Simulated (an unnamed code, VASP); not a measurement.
## La in VASP and in the unnamed code

Contents of INCAR:

```
  ALGO = Normal
  EDIFF = 1E-6
  ENCUT = 520
  GGA = PE
  ISIF = 2
  ISMEAR = -1
  LASPH = T
  LCHARG = F
  LREAL = F
  LWAVE = F
  NBANDS = 30
  NELM = 100
  PREC = Accurate
  SIGMA = 0.05
```

Contents of KPOINTS:

```
k-points
0
Gamma
  16 16 5
```

The input POSCAR:

```
La
1.0
    3.7647757822      0.0000000000      0.0000000000
   -1.8823878911      3.2603914670      0.0000000000
    0.0000000000      0.0000000000     12.0930107872
La
4
Direct
    0.0000000000      0.0000000000      0.0000000000
    0.0000000000      0.0000000000      0.5000000000
    0.3333333333      0.6666666667      0.7500000000
    0.6666666667      0.3333333333      0.2500000000
```

Input for the unnamed code:

```yaml
crystal:
  lattice:
    - [3.7647757822, 0.0, 0.0]
    - [-1.8823878911, 3.260391467, 0.0]
    - [0.0, 0.0, 12.0930107872]
  atoms:
    - { symbol: La, position: [0.0, 0.0, 0.0] }
    - { symbol: La, position: [0.0, 0.0, 0.5] }
    - { symbol: La, position: [0.3333333333, 0.6666666667, 0.75] }
    - { symbol: La, position: [0.6666666667, 0.3333333333, 0.25] }
kpoints:
  mp_grid: { grid: [16, 16, 5] }
scf:
  occupations: { method: fermi_dirac, width: 0.05 }
hamiltonian:
  xc: pbe
  pseudopotentials: { kind: paw }
output:
  forces: true
  stress: true
  eigenvalues: true
  write_density: true
  write_potential: true
  elf: true
  volumetric_format: npy
```

Alike in both runs: task single point; functional PBE; k mesh 16 × 16 × 5; occupations fermi-dirac, width 0.05 eV; no spin polarisation.

|  | VASP | unnamed code |
| --- | --- | --- |
| version | VASP 6.6.1 | unnamed code |
| potentials or method | VASP PAW PBE potentials, release 64 (La) | PAW with the unnamed code's default frozen-core files, scalar-relativistic |
| plane-wave cutoff (eV) | 520 | 420 |
| valence electrons in the cell | 44 | 44 |

|  | VASP | unnamed code | unnamed code less VASP |
| --- | --- | --- | --- |
| pressure (GPa) | 0.1 | 0.0 | -0.07 |

Neither program's run includes spin-orbit coupling.

Run times:

- unnamed code: 8.9 s of wall time on 4 threads of an Arm Neoverse V1, started by `dft run input.yaml --threads 4 --pin off --max-ram 10240MiB --backend cpu --events-out ev --progress --plain --runs-dir out`.

Each run was timed once on a host shared with other jobs, which can slow it. A time includes anything else that the run computed. The unnamed code was a development build. These times show the scale of the cost.
